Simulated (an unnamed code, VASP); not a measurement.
# One calculation of SiSn2, two programs

POSCAR

```
SiSn2
1.0
    4.3870530719      0.0000000000      0.0000000000
   -2.1935265359      3.7992994080      0.0000000000
    0.0000000000      0.0000000000     10.7551249435
Si Sn
2 4
Direct
    0.3333333333      0.6666666667      0.7078954245
    0.6666666667      0.3333333333      0.2921045755
    0.0000000000      0.0000000000      0.3674663211
    0.6666666667      0.3333333333      0.0509622327
    0.0000000000      0.0000000000      0.6325336789
    0.3333333333      0.6666666667      0.9490377673
```

File INCAR.step1:

```
ALGO = Normal ; EDIFF = 1E-5
ENCUT = 550 ; GGA = PE
GGA_COMPAT = F ; ISMEAR = -1
LASPH = T ; LCHARG = F
LREAL = F ; LWAVE = T
NBANDS = 41 ; NELM = 120
PREC = Accurate ; SIGMA = 0.02
```

File INCAR.step2:

```
ALGO = Normal ; EDIFF = 1E-6
ENCUT = 550 ; GGA_COMPAT = F
ISIF = 2 ; ISMEAR = -1
ISTART = 1 ; LASPH = T
LCHARG = F ; LMIXTAU = T
LREAL = F ; LWAVE = F
METAGGA = R2SCAN ; NBANDS = 41
NELM = 120 ; PREC = Accurate
SIGMA = 0.02
```

Contents of KPOINTS:

```
k-points
0
Gamma
  6 6 4
```

Input for the unnamed code:

```yaml
crystal:
  lattice:
    - [4.3870530719, 0.0, 0.0]
    - [-2.1935265359, 3.799299408, 0.0]
    - [0.0, 0.0, 10.7551249435]
  atoms:
    - { symbol: Si, position: [0.3333333333, 0.6666666667, 0.7078954245] }
    - { symbol: Sn, position: [0.0, 0.0, 0.3674663211] }
    - { symbol: Sn, position: [0.6666666667, 0.3333333333, 0.0509622327] }
    - { symbol: Sn, position: [0.0, 0.0, 0.6325336789] }
    - { symbol: Si, position: [0.6666666667, 0.3333333333, 0.2921045755] }
    - { symbol: Sn, position: [0.3333333333, 0.6666666667, 0.9490377673] }
kpoints:
  mp_grid: { grid: [6, 6, 4] }
  band_path:
    path:
      - [0.0, 0.0, 0.0]
      - [0.5, 0.0, 0.0]
      - [0.3333333333, 0.3333333333, 0.0]
      - [0.0, 0.0, 0.5]
      - [0.5, 0.0, 0.5]
      - [0.3333333333, 0.3333333333, 0.5]
      - [0.0, 0.0, 0.2]
    npoints: 1
hamiltonian:
  xc: r2scan
scf:
  occupations: { method: fermi_dirac, width: 0.02 }
  n_extra_bands: 5
output:
  forces: true
  stress: true
  eigenvalues: true
```

Alike in both runs: task single point; functional r2SCAN; k mesh 6 × 6 × 4; occupations fermi-dirac, width 0.02 eV; no spin polarisation.

|  | VASP | unnamed code |
| --- | --- | --- |
| version | VASP 6.6.1 | unnamed code |
| potentials or method | VASP PAW PBE potentials, release 64 (Si, Sn_d) | plane waves, PAW |
| plane-wave cutoff (eV) | 550 | 500 |
| valence electrons in the cell | 64 | 64 |

|  | VASP | unnamed code | unnamed code less VASP |
| --- | --- | --- | --- |
| pressure (GPa) | -0.1 | -0.1 | +0.09 |
| rms of the force components (eV/Å) | 0.012 | 0.015 | +0.0036 |

VASP's potentials were made for PBE, not for r2SCAN. With one functional, cell and mesh, what is left measures potentials, basis and numerics.

Run times:

- unnamed code: 12 s of wall time on 4 threads of an Arm Neoverse N1, started by `dft run input.yaml --threads 4 --pin off --max-ram 6451MiB --backend cpu --events-out ev --progress --plain --runs-dir out`.

Each run was timed once on a shared host, so it is rough. A run may also have computed things that aren't shown. The unnamed code was a development build.
